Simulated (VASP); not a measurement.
# Ca3ZnC (Pm-3m) in VASP: settings compared, part 2 of 2

VASP 6.6.1.

## (3) Single point, r2SCAN

Contents of POSCAR:

```
Ca3ZnC
1.0
    4.5579620000      0.0000000000      0.0000000000
    0.0000000000      4.5579620000      0.0000000000
    0.0000000000      0.0000000000      4.5579620000
C Zn Ca
1 1 3
Direct
    0.5000000000      0.5000000000      0.5000000000
    0.0000000000      0.0000000000      0.0000000000
    0.0000000000      0.5000000000      0.5000000000
    0.5000000000      0.0000000000      0.5000000000
    0.5000000000      0.5000000000      0.0000000000
```

Contents of INCAR.step1:

```
SYSTEM = Ca3ZnC
PREC = Accurate ; ENCUT = 660
ISMEAR = -1 ; SIGMA = 0.0151
LREAL = .FALSE. ; LASPH = .TRUE.
NELM = 120 ; NBANDS = 31
GGA = PE ; ALGO = Normal
EDIFF = 1E-5 ; LWAVE = .TRUE.
LCHARG = .FALSE. ; GGA_COMPAT = .FALSE.
```

Contents of INCAR.step2:

```
SYSTEM = Ca3ZnC
PREC = Accurate ; ENCUT = 660
EDIFF = 1E-6 ; ISMEAR = -1
SIGMA = 0.0151 ; LREAL = .FALSE.
LASPH = .TRUE. ; NELM = 120
ALGO = Normal ; ISIF = 2
LWAVE = .FALSE. ; LCHARG = .FALSE.
METAGGA = R2SCAN ; LMIXTAU = .TRUE.
NBANDS = 31 ; ISTART = 1
GGA_COMPAT = .FALSE.
```

Contents of KPOINTS:

```
regular mesh
0
G
  4 4 4
  0 0 0
```

Potentials or basis: VASP PAW PBE potentials, release 64 (C, Zn, Ca_sv).

Started as:

```bash
cat potpaw_PBE.64/C/POTCAR potpaw_PBE.64/Zn/POTCAR potpaw_PBE.64/Ca_sv/POTCAR > POTCAR
cp INCAR.step1 INCAR
mpirun -np 1 vasp_std > vasp.out
cp INCAR.step2 INCAR
mpirun -np 1 vasp_std > vasp.out
```

OUTCAR:

```text
SYSTEM = Ca3ZnC
   PREC = Accurate
   ENCUT = 660
   EDIFF = 1E-6
   ISMEAR = -1
   LREAL = .FALSE.
   LASPH = .TRUE.
   NELM = 120
   ISIF = 2
   METAGGA = R2SCAN
   ISTART = 1

 ion  position               nearest neighbor table
   1  0.500  0.500  0.500-   3 2.28   4 2.28   5 2.28   5 2.28   4 2.28   3 2.28
   2  0.000  0.000  0.000-
   3  0.000  0.500  0.500-   1 2.28   1 2.28
   4  0.500  0.000  0.500-   1 2.28   1 2.28
   5  0.500  0.500  0.000-   1 2.28   1 2.28

  LATTYP: Found a simple cubic cell.
 ALAT       =     4.5579620000

  Lattice vectors:

 A1 = (   4.5579620000,   0.0000000000,   0.0000000000)
 A2 = (   0.0000000000,   4.5579620000,   0.0000000000)
 A3 = (   0.0000000000,   0.0000000000,   4.5579620000)

Analysis of symmetry for initial positions (statically):
=====================================================================
 Subroutine PRICEL returns:
 Original cell was already a primitive cell.

 Routine SETGRP: Setting up the symmetry group for a
 simple cubic supercell.

 Subroutine GETGRP returns: Found 48 space group operations
 (whereof 48 operations were pure point group operations)
 out of a pool of 48 trial point group operations.

The static configuration has the point symmetry O_h .

Analysis of symmetry for dynamics (positions and initial velocities):
=====================================================================
 Subroutine PRICEL returns:
 Original cell was already a primitive cell.

 Routine SETGRP: Setting up the symmetry group for a
 simple cubic supercell.

 Subroutine GETGRP returns: Found 48 space group operations
 (whereof 48 operations were pure point group operations)
 out of a pool of 48 trial point group operations.

The dynamic configuration has the point symmetry O_h .

 Subroutine INISYM returns: Found 48 space group operations
 (whereof 48 operations are pure point group operations),
 and found     1 'primitive' translations

----------------------------------------------------------------------------------------

                                     Primitive cell

  volume of cell :      94.6917

  direct lattice vectors                    reciprocal lattice vectors
     4.557962000  0.000000000  0.000000000     0.219396300  0.000000000  0.000000000
     0.000000000  4.557962000  0.000000000     0.000000000  0.219396300  0.000000000
     0.000000000  0.000000000  4.557962000     0.000000000  0.000000000  0.219396300

  length of vectors
     4.557962000  4.557962000  4.557962000     0.219396300  0.219396300  0.219396300

  position of ions in fractional coordinates (direct lattice)
     0.500000000  0.500000000  0.500000000
     0.000000000  0.000000000  0.000000000
     0.000000000  0.500000000  0.500000000
     0.500000000  0.000000000  0.500000000
     0.500000000  0.500000000  0.000000000

  ion indices of the primitive-cell ions
   primitive index   ion index
                 1           1
                 2           2
                 3           3
                 4           4
[... 21 lines left out ...]
     0.000000000  0.000000000  0.000000000

 Subroutine IBZKPT returns following result:
 ===========================================

 Found     10 irreducible k-points:

 Following reciprocal coordinates:
            Coordinates               Weight
  0.000000  0.000000  0.000000      1.000000
  0.250000  0.000000  0.000000      6.000000
  0.500000  0.000000  0.000000      3.000000
  0.250000  0.250000  0.000000     12.000000
  0.500000  0.250000  0.000000     12.000000
  0.500000  0.500000  0.000000      3.000000
  0.250000  0.250000  0.250000      8.000000
  0.500000  0.250000  0.250000     12.000000
  0.500000  0.500000  0.250000      6.000000
  0.500000  0.500000  0.500000      1.000000
   k-points           NKPTS =     10   k-points in BZ     NKDIM =     10   number of bands    NBANDS=     31
   number of dos      NEDOS =    301   number of ions     NIONS =      5
   total plane-waves  NPLWV =  64000
   dimension x,y,z NGX =    40 NGY =   40 NGZ =   40
   dimension x,y,z NGXF=    80 NGYF=   80 NGZF=   80
   ions per type =               1   1   3
   NGX,Y,Z   is equivalent  to a cutoff of  14.59, 14.59, 14.59 a.u.
   NGXF,Y,Z  is equivalent  to a cutoff of  29.18, 29.18, 29.18 a.u.
 SYSTEM =  Ca3ZnC
   PREC   = accura    normal or accurate (medium, high low for compatibility)
   ISTART =      1    job   : 0-new  1-cont  2-samecut
   ICHARG =      0    charge: 1-file 2-atom 10-const
   ISPIN  =      1    spin polarized calculation?
   LNONCOLLINEAR =      F non collinear calculations
   LSORBIT =      F    spin-orbit coupling
   LASPH  =      T    aspherical Exc in radial PAW
   ENCUT  =  660.0 eV  48.51 Ry    6.96 a.u.   9.55  9.55  9.55*2*pi/ulx,y,z
   NELM   =    120;   NELMIN=  2; NELMDL=  0     # of ELM steps
   EDIFF  = 0.1E-05   stopping-criterion for ELM
   LREAL  =      F    real-space projection
   EDIFFG = 0.1E-04   stopping-criterion for IOM
   NSW    =      0    number of steps for IOM
   IBRION =     -1    ionic relax: 0-MD 1-quasi-New 2-CG
   NFREE  =      0    steps in history (QN), initial steepest desc. (CG)
   ISIF   =      2    stress and relaxation
   ISYM   =      2    0-nonsym 1-usesym 2-fastsym
   POTIM  = 0.5000    time-step for ionic-motion
   TEBEG  =    0.0;   TEEND  =   0.0 temperature during run
   PSTRESS=    0.0 pullay stress
   NELECT =      46.0000    total number of electrons
   NUPDOWN=      -1.0000    fix difference up-down
   EMIN   =  10.00;   EMAX   =-10.00  energy-range for DOS
   EFERMI =   0.00;   METHOD = LEGACY
   ISMEAR =    -1;   SIGMA  =   0.02  broadening in eV -4-tet -1-fermi 0-gaus
   EFERMI_NEDOS =   21; number of points for ismear=-14 and -15
   IALGO  =     38    algorithm
   IMIX   =      4    mixing-type and parameters
     AMIX     =   0.40;   BMIX     =  1.00
     AMIX_MAG =   1.60;   BMIX_MAG =  1.00
  volume/ion in A,a.u.               =      18.94       127.80
  Fermi-wavevector in a.u.,A,eV,Ry     =   1.286935  2.431955 22.534005  1.656203
  Thomas-Fermi vector in A             =   2.418980
   LORBIT       =      0    0 simple, 1 ext, 2 COOP (PROOUT), +10 PAW based schemes
   METAGGA = R2SCAN    functional components
   LHFCALC =     F    Hartree Fock is set to
   AEXX    =    0.0000 exact exchange contribution
   IVDW    =     0    specifies the selected vdW correction
   LEPSILON=     F    determine dielectric tensor
   LRPA    =     F    only Hartree local field effects (RPA)
 non-spin polarized calculation
  energy-cutoff  :      660.00
  volume of cell :       94.69
 maximum number of plane-waves:      3743
 NGX is ok and might be reduce to    40

 number of electron      45.9999979 magnetization

 Free energy of the ion-electron system (eV)
  ---------------------------------------------------
  ext. energy  EPLUGINS =         0.00000000
  ---------------------------------------------------
  free energy    TOTEN  =       -37.38956193 eV

  energy without entropy =      -37.37934217  energy(sigma->0) =      -37.38445205

 E-fermi :   3.9061     XC(G=0): -10.6878

 val. band max:        3.8373579186   @ k =   0.5000   0.5000   0.5000
 cond. band min:       3.9117446338   @ k =   0.2500   0.0000   0.0000
 fundamental gap:      0.0743867152
 Fermi energy:         3.9061393070

 k-point     1 :       0.0000    0.0000    0.0000
  band No.  band energies     occupation
      1     -37.6230      2.00000
      2     -37.4455      2.00000
      3     -37.4455      2.00000
      4     -18.1639      2.00000
      5     -18.1639      2.00000
      6     -18.1639      2.00000
[... 329 lines left out ...]
     30       8.1034      0.00000
     31       8.1034      0.00000

------------------------ aborting loop because EDIFF is reached ----------------------------------------

  FORCE on cell =-STRESS in cart. coord.  units (eV):
  Direction    XX          YY          ZZ          XY          YZ          ZX
  --------------------------------------------------------------------------------------
  -------------------------------------------------------------------------------------
  Total       13.2379133     13.2379133     13.2379133      0.0000000      0.0000000     -0.0000000
  in kB      223.9845258    223.9845258    223.9845258      0.0000000      0.0000000     -0.0000000
  external PRESSURE =     223.9845258 kB  Pullay stress =       0.0000000 kB

 VOLUME and BASIS-vectors are now :
 -----------------------------------------------------------------------------
  energy-cutoff  :      660.00
  volume of cell :       94.69
      direct lattice vectors                 reciprocal lattice vectors
     4.557962000  0.000000000  0.000000000     0.219396300  0.000000000  0.000000000
     0.000000000  4.557962000  0.000000000     0.000000000  0.219396300  0.000000000
     0.000000000  0.000000000  4.557962000     0.000000000  0.000000000  0.219396300

 POSITION                                       TOTAL-FORCE (eV/Angst)
 -----------------------------------------------------------------------------------
      2.27898      2.27898      2.27898         0.000000      0.000000      0.000000
      0.00000      0.00000      0.00000         0.000000      0.000000      0.000000
      0.00000      2.27898      2.27898         0.000000      0.000000      0.000000
      2.27898      0.00000      2.27898         0.000000      0.000000      0.000000
      2.27898      2.27898      0.00000         0.000000      0.000000      0.000000
 -----------------------------------------------------------------------------------
    total drift:                               -0.000000     -0.000000     -0.000000

  FREE ENERGIE OF THE ION-ELECTRON SYSTEM (eV)
  ---------------------------------------------------
  free  energy   TOTEN  =       -37.3895619280 eV

  energy  without entropy=      -37.3793421747  energy(sigma->0) =      -37.38445205
```

Run time: 2 min. Hardware: 1 thread of Intel Xeon 8481C, shared host; peak memory 0.29 GiB.

What came out:

```
Free energy            : -37.3896 eV
Pressure               : 22.4 GPa
Band gap on the k mesh : zero (bands 23 and 24 overlap by 1.36 eV)
```

Caveat: the cell stands under pressure; the PAW data sets were made with another functional, which shifts forces and pressure a little.

The gap in the log of VASP goes by the Fermi energy; the results here count the filled bands.